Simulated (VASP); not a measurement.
Write the native input for VASP 6.6.1 that does the following.

```
Task                   : single point
Functional             : PBEsol
Potentials or basis    : VASP PAW PBE potentials, release 64 (Cs_sv, Cl)
Cutoff                 : 500 eV
k mesh                 : 6 × 6 × 6
Occupations            : gaussian, width 0.05 eV
Spin                   : no spin polarisation
Dipole correction      : no
Further INCAR settings : ALGO = Normal; EDIFF = 1e-06; NBANDS = 15
```

The structure of CsCl lies in POSCAR:

```
CsCl
1.0
   -0.1678106738      3.4281323366      3.4281323366
    3.4281323366     -0.1678106738      3.4281323366
    3.4281323366      3.4281323366     -0.1678106738
Cs Cl
1 1
Direct
    0.0000000000      0.0000000000      0.0000000000
    0.5000000000      0.5000000000      0.5000000000
```

This cell differs from its parent crystal: ratio of the length along [111] to the lengths across it x 0.93, volume and fractional coordinates fixed.

One way to write it, as run:

INCAR

```
SYSTEM = CsCl
PREC = Accurate
ENCUT = 500
EDIFF = 1E-6
ISMEAR = 0
SIGMA = 0.05
LREAL = .FALSE.
LASPH = .TRUE.
NELM = 120
ALGO = Normal
ISIF = 2
LWAVE = .FALSE.
LCHARG = .FALSE.
GGA = PS
NBANDS = 15
GGA_COMPAT = .FALSE.
```

KPOINTS

```
Automatic mesh
0
G
  6 6 6
  0 0 0
```

Potentials or basis: VASP PAW PBE potentials, release 64 (Cs_sv, Cl).

The run is started by

```bash
$ cat potpaw_PBE.64/Cs_sv/POTCAR potpaw_PBE.64/Cl/POTCAR > POTCAR
$ mpirun -np 1 vasp_std > vasp.out
```

Results of the run:

| Quantity | Value |
| --- | --- |
| Pressure | -0.7 GPa |
| Band gap on the k mesh | 4.73 eV, direct |

Caveat: the PAW data sets were made with another functional, which shifts forces and pressure a little; spin-orbit coupling is left out, which moves the levels of the heavy elements.

Run time: 63 s on 1 thread of AMD EPYC 7R13, on a shared host, peak memory 0.18 GiB.
